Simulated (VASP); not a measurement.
A run of VASP 6.6.1 is set up as follows.

File INCAR:

```
SYSTEM = CmC2
PREC = Accurate ; ENCUT = 600
EDIFF = 1E-6 ; ISMEAR = 0
SIGMA = 0.05 ; LREAL = .False.
LASPH = .True. ; NELM = 150
ALGO = Normal ; ISIF = 4
LWAVE = .False. ; LCHARG = .False.
ISPIN = 2 ; MAGMOM = 7.22 0 0
LORBIT = 11 ; LMAXMIX = 6
LDAU = .True. ; LDAUTYPE = 2
LDAUL = 3 -1 ; LDAUU = 4 0
LDAUJ = 0 0 ; LDAUPRINT = 1
GGA = PE ; IBRION = 2
NSW = 60 ; EDIFFG = -0.01
```

KPOINTS

```
regular mesh
0
Gamma
  10 10 10
  0 0 0
```

File POSCAR:

```
CmC2
1.0
   -1.8975734410      1.8975734410      3.1828242540
    1.8975734410     -1.8975734410      3.1828242540
    1.8975734410      1.8975734410     -3.1828242540
Cm C
1 2
Direct
    0.0000000000      0.0000000000      0.0000000000
    0.3977514224      0.3977514224      0.0000000000
    0.6022485776      0.6022485776      0.0000000000
```

Potentials or basis: VASP PAW PBE potentials, release 64 (Cm, C).

Run with:

```sh
$ cat potpaw_PBE.64/Cm/POTCAR potpaw_PBE.64/C/POTCAR > POTCAR
$ mpirun -np 1 vasp_std > vasp.out
```

(1) What does it give for the net moment?

(2) What does it give for the site moments?

Answers

(1) 7.00 μB per cell.

(2) Cm +6.85; C -0.04 μB.

Caveat: the magnetic or orbital state may not be the lowest; the U is typed as a test and isn't derived for this compound.

Timing: the PBE+U cell relaxation behind this (3 atoms in its input) took 18 min (wall time) on one MPI rank of AMD EPYC 7R43 (Zen 3). The host was shared with other jobs.
